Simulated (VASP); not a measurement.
# Rb2B6As2H2F (a cell with a defect) in VASP: notebook

Runs on Rb2B6As2H2F (a cell with a defect). Level: PBE. Tasks: single point.

All numbers are computed with VASP 6.6.1; they aren't measurements. Logs are shortened: lines on timing, memory, paths and dates and some standing lists are left out, and cuts for length are marked.

### Step 1. The cell of the first run

The cell holds a defect, 13 atoms: a = 6.495 Å, b = 8.543 Å, c = 4.252 Å, α = 76.21°, β = 91.14°, γ = 71.77°.

### Step 2. Single point, PBE

Input file INCAR:

```
SYSTEM = Rb2B6As2H2F
  PREC = Accurate
  ENCUT = 520
  EDIFF = 1E-6
  ISMEAR = -1
  SIGMA = 0.05
  LREAL = .FALSE.
  LASPH = .TRUE.
  NELM = 120
  ALGO = Normal
  ISIF = 2
  LWAVE = .FALSE.
  LCHARG = .FALSE.
  GGA = PE
  NBANDS = 40
  GGA_COMPAT = .FALSE.
```

Input file KPOINTS:

```
Automatic mesh
0
G
  3 2 4
  0 0 0
```

Input file POSCAR:

```
Rb2B6As2H2F
1.0
   -0.3804350000      6.4838830000      0.0082050000
    7.9435590000      3.1434240000     -0.0404810000
    1.0753830000     -0.0161530000     -4.1133810000
Rb B As H F
2 6 2 2 1
Direct
    0.3282070821      0.3237345942      0.7013813792
    0.6724364130      0.6742668881      0.3011666906
    0.7939806278      0.3904956333      0.8816839377
    0.2075543417      0.6119020128      0.1189587296
    0.7050029540      0.1473125440      0.2777474759
    0.2848324160      0.8523204507      0.7254145108
    0.1118746972      0.1488301116      0.2791798621
    0.8843829879      0.8534639765      0.7297695709
    0.8791764721      0.2322548555      0.1378609796
    0.1216361658      0.7677968261      0.8554842942
    0.8144475193      0.0256274791      0.4944256600
    0.1801600151      0.9727531912      0.5270343766
    0.0548675411      0.9887302605      0.0674888610
```

Potentials or basis: VASP PAW PBE potentials, release 64 (Rb_sv, B, As, H, F).

The run is started by

```sh
$ cat potpaw_PBE.64/Rb_sv/POTCAR potpaw_PBE.64/B/POTCAR potpaw_PBE.64/As/POTCAR potpaw_PBE.64/H/POTCAR potpaw_PBE.64/F/POTCAR > POTCAR
$ mpirun -np 1 vasp_std > vasp.out
```

OUTCAR:

```text
SYSTEM = Rb2B6As2H2F
   PREC = Accurate
   ENCUT = 520
   EDIFF = 1E-6
   ISMEAR = -1
   LREAL = .FALSE.
   LASPH = .TRUE.
   NELM = 120
   ISIF = 2
   GGA = PE

 ion  position               nearest neighbor table
   1  0.328  0.324  0.701-   4 2.94   7 3.15   7 3.15   5 3.16   5 3.27   4 3.28   3 3.36   3 3.47
                             9 3.68   9 3.76  10 3.83   9 4.11   9 4.32   2 4.33   2 4.39   2 5.25
   2  0.672  0.674  0.301-   3 2.91   8 3.13   8 3.18   6 3.20   3 3.26   6 3.32   4 3.33   4 3.48
                            10 3.70  10 3.77   9 3.83  10 4.10  10 4.29   1 4.33   9 4.35   1 4.39
   3  0.794  0.390  0.882-   9 1.46   2 2.91   2 3.26   1 3.36   1 3.47
   4  0.208  0.612  0.119-  10 1.46   1 2.94   1 3.28   2 3.33   2 3.48
   5  0.705  0.147  0.278-  11 1.22   9 1.58   1 3.16   1 3.27
   6  0.285  0.852  0.725-  12 1.17  10 1.50   2 3.20   2 3.32
   7  0.112  0.149  0.279-   9 1.50  13 1.93   1 3.15   1 3.15
   8  0.884  0.853  0.730-  11 1.49  10 1.51   2 3.13   2 3.18
   9  0.879  0.232  0.138-   3 1.46   7 1.50   5 1.58  13 2.13   1 3.68   1 3.76   2 3.83   1 4.11
                             1 4.32   2 4.35
  10  0.122  0.768  0.855-   4 1.46   6 1.50   8 1.51  13 2.21   2 3.70   2 3.77   1 3.83   2 4.10
                             2 4.29
  11  0.814  0.026  0.494-   5 1.22   8 1.49
  12  0.180  0.973  0.527-   6 1.17
  13  0.055  0.989  0.067-   7 1.93   9 2.13  10 2.21

  LATTYP: Found a triclinic cell.
 ALAT       =     8.5873909190
 B/A-ratio  =     0.7563460737
 C/A-ratio  =     0.4951049791
 COS(alpha) =     0.0198299384
 COS(beta)  =     0.2579658855
 COS(gamma) =     0.3210526073

  Lattice vectors:

 A1 = (   6.8681760000,   3.1595770000,   4.0729000000)
 A2 = (  -0.3804350000,   6.4838830000,   0.0082050000)
 A3 = (  -1.0753830000,   0.0161530000,   4.1133810000)

Analysis of symmetry for initial positions (statically):
=====================================================================
 Subroutine PRICEL returns:
 Original cell was already a primitive cell.

 Routine SETGRP: Setting up the symmetry group for a
 triclinic supercell.

 Subroutine GETGRP returns: Found  1 space group operations
 (whereof  1 operations were pure point group operations)
 out of a pool of  2 trial point group operations.

The static configuration has the point symmetry C_1 .

Analysis of symmetry for dynamics (positions and initial velocities):
=====================================================================
 Subroutine PRICEL returns:
 Original cell was already a primitive cell.

 Routine SETGRP: Setting up the symmetry group for a
 triclinic supercell.

 Subroutine GETGRP returns: Found  1 space group operations
[... 131 lines left out ...]
   IALGO  =     38    algorithm
   IMIX   =      4    mixing-type and parameters
     AMIX     =   0.40;   BMIX     =  1.00
     AMIX_MAG =   1.60;   BMIX_MAG =  1.00
  volume/ion in A,a.u.               =      16.65       112.37
  Fermi-wavevector in a.u.,A,eV,Ry     =   1.036886  1.959430 14.628059  1.075132
  Thomas-Fermi vector in A             =   2.171298
   LORBIT       =      0    0 simple, 1 ext, 2 COOP (PROOUT), +10 PAW based schemes
   GGA     = PE    functional components
   LHFCALC =     F    Hartree Fock is set to
   AEXX    =    0.0000 exact exchange contribution
   IVDW    =     0    specifies the selected vdW correction
   LEPSILON=     F    determine dielectric tensor
   LRPA    =     F    only Hartree local field effects (RPA)
 non-spin polarized calculation
  energy-cutoff  :      520.00
  volume of cell :      216.47
 maximum number of plane-waves:      5851
   NGX = 25   NGY = 31   NGZ = 15

 number of electron      55.0000002 magnetization

 Free energy of the ion-electron system (eV)
  ---------------------------------------------------
  ext. energy  EPLUGINS =         0.00000000
  ---------------------------------------------------
  free energy    TOTEN  =       -19.36477066 eV

  energy without entropy =      -19.31469803  energy(sigma->0) =      -19.33973434

 E-fermi :   1.7689     XC(G=0):  -8.5510

 val. band max:        1.7558055422   @ k =  -0.3333  -0.0000   0.2500
 cond. band min:       1.7913888257   @ k =   0.3333   0.0000   0.5000
 fundamental gap:      0.0355832835
 Fermi energy:         1.7688744676

 k-point     1 :       0.0000    0.0000    0.0000
  band No.  band energies     occupation
      1     -24.3614      2.00000
      2     -24.3356      2.00000
      3     -23.0222      2.00000
      4     -14.2757      2.00000
      5     -13.9223      2.00000
      6      -8.9326      2.00000
[... 577 lines left out ...]
     38       7.7577      0.00000
     39       7.8213      0.00000
 [bands above 39 left out]

------------------------ aborting loop because EDIFF is reached ----------------------------------------

  FORCE on cell =-STRESS in cart. coord.  units (eV):
  Direction    XX          YY          ZZ          XY          YZ          ZX
  --------------------------------------------------------------------------------------
  -------------------------------------------------------------------------------------
  Total       66.3139054     94.6534488     68.1669457    -10.8374200     -3.9199775     57.3803130
  in kB      490.8182436    700.5716106    504.5334061    -80.2124897    -29.0134697    424.6968160
  external PRESSURE =     565.3077534 kB  Pullay stress =       0.0000000 kB

 VOLUME and BASIS-vectors are now :
 -----------------------------------------------------------------------------
  energy-cutoff  :      520.00
  volume of cell :      216.47
      direct lattice vectors                 reciprocal lattice vectors
    -0.380435000  6.483883000  0.008205000    -0.059735070  0.150744189 -0.016208819
     7.943559000  3.143424000 -0.040481000     0.123207589  0.007188350  0.032182585
     1.075383000 -0.016153000 -4.113381000    -0.001331676  0.000229948 -0.243458064

 POSITION                                       TOTAL-FORCE (eV/Angst)
 -----------------------------------------------------------------------------------
      3.20100      3.13436     -2.89546        -0.329440      0.031209     -0.286870
      5.42413      6.47464     -1.26059         0.341355     -0.060071      0.316179
      3.74802      6.36133     -3.63600        17.452974     -1.019679     18.128456
      4.90965      3.26730     -0.51239       -17.136565      1.211662    -18.555233
      1.20066      5.02974     -1.14266        -3.452692    -13.623772     -4.700387
      7.44220      4.51431     -3.01607         5.391550     19.220892      6.585022
      1.43990      1.18871     -1.15348       -10.250553     18.132232     -8.680173
      7.22787      8.40525     -3.02911         9.122226    -17.714479      7.669651
      1.65871      6.42833     -0.56926        -0.954009     -4.645758     -3.881248
      6.97274      3.18837     -3.54902        -0.712446     -3.347910      3.703083
      0.42543      5.35335     -2.02812        -1.401897     -0.552251     -1.813286
      8.22535      4.21740     -2.20579         2.124907      0.743411      1.663086
      7.90574      3.46266     -0.31718        -0.195412      1.624512     -0.148280
 -----------------------------------------------------------------------------------
    total drift:                               -0.000012     -0.000549      0.000384

  FREE ENERGIE OF THE ION-ELECTRON SYSTEM (eV)
  ---------------------------------------------------
  free  energy   TOTEN  =       -19.3647706611 eV

  energy  without entropy=      -19.3146980253  energy(sigma->0) =      -19.33973434
```

OSZICAR:

```text
N       E                     dE             d eps       ncg     rms          rms(c)
DAV:   1     0.304395920812E+03    0.30440E+03   -0.23622E+04  1120   0.117E+03
DAV:   2    -0.377405565354E+01   -0.30817E+03   -0.29421E+03  1536   0.237E+02
DAV:   3    -0.250604472180E+02   -0.21286E+02   -0.20918E+02  1376   0.632E+01
DAV:   4    -0.255835809822E+02   -0.52313E+00   -0.52208E+00  1672   0.850E+00
DAV:   5    -0.255935882706E+02   -0.10007E-01   -0.10006E-01  1472   0.111E+00    0.167E+01
DAV:   6    -0.207967607319E+02    0.47968E+01   -0.12076E+01  1264   0.113E+01    0.101E+01
DAV:   7    -0.199023038419E+02    0.89446E+00   -0.68091E+00  1360   0.809E+00    0.666E+00
DAV:   8    -0.193793442446E+02    0.52296E+00   -0.24200E+00  1352   0.576E+00    0.216E+00
DAV:   9    -0.193722623007E+02    0.70819E-02   -0.36016E-01  1376   0.229E+00    0.944E-01
DAV:  10    -0.193655905322E+02    0.66718E-02   -0.10560E-01  1360   0.110E+00    0.426E-01
DAV:  11    -0.193642506147E+02    0.13399E-02   -0.16440E-02  1376   0.530E-01    0.194E-01
DAV:  12    -0.193645236816E+02   -0.27307E-03   -0.31181E-03  1328   0.253E-01    0.936E-02
DAV:  13    -0.193646672391E+02   -0.14356E-03   -0.57992E-04  1440   0.976E-02    0.502E-02
DAV:  14    -0.193647379191E+02   -0.70680E-04   -0.20543E-04  1360   0.651E-02    0.218E-02
DAV:  15    -0.193647571003E+02   -0.19181E-04   -0.44066E-05  1376   0.344E-02    0.118E-02
DAV:  16    -0.193647686798E+02   -0.11580E-04   -0.20290E-05  1312   0.188E-02    0.737E-03
DAV:  17    -0.193647704491E+02   -0.17693E-05   -0.49589E-06  1328   0.121E-02    0.301E-03
DAV:  18    -0.193647706611E+02   -0.21204E-06   -0.96606E-07   896   0.447E-03
   1 F= -.19364771E+02 E0= -.19339734E+02  d E =-.500726E-01
```

Run time: 4.6 min. Hardware: 1 thread of Intel Xeon (Emerald Rapids), shared host; peak memory 0.38 GiB.

Results:

```yaml
Free_energy: -19.3648 eV
Pressure: 56.5 GPa
Largest_force: 25.287 eV/Å
Band_gap_on_the_k_mesh: zero (an odd number of electrons rules out a gap without spin polarisation)
```

Forces in eV/Å, atoms in the order of the input:
```
Rb   -0.329   0.031  -0.287
Rb    0.341  -0.060   0.316
B    17.453  -1.020  18.128
B   -17.137   1.212 -18.555
B    -3.453 -13.624  -4.700
B     5.392  19.221   6.585
B   -10.251  18.132  -8.680
B     9.122 -17.714   7.670
As   -0.954  -4.646  -3.881
As   -0.712  -3.348   3.703
H    -1.402  -0.552  -1.813
H     2.125   0.743   1.663
F    -0.195   1.625  -0.148
```

Caveat: the k points lie up to 0.40 Å⁻¹ apart, too coarse for converged energies and pressures of a metal; an odd number of electrons without spin polarisation forces a metal; a magnetic or distorted state may lie lower.

(Part 1 of 2 ends here.)

The gap in the log of VASP goes by the Fermi energy; the results here count the filled bands.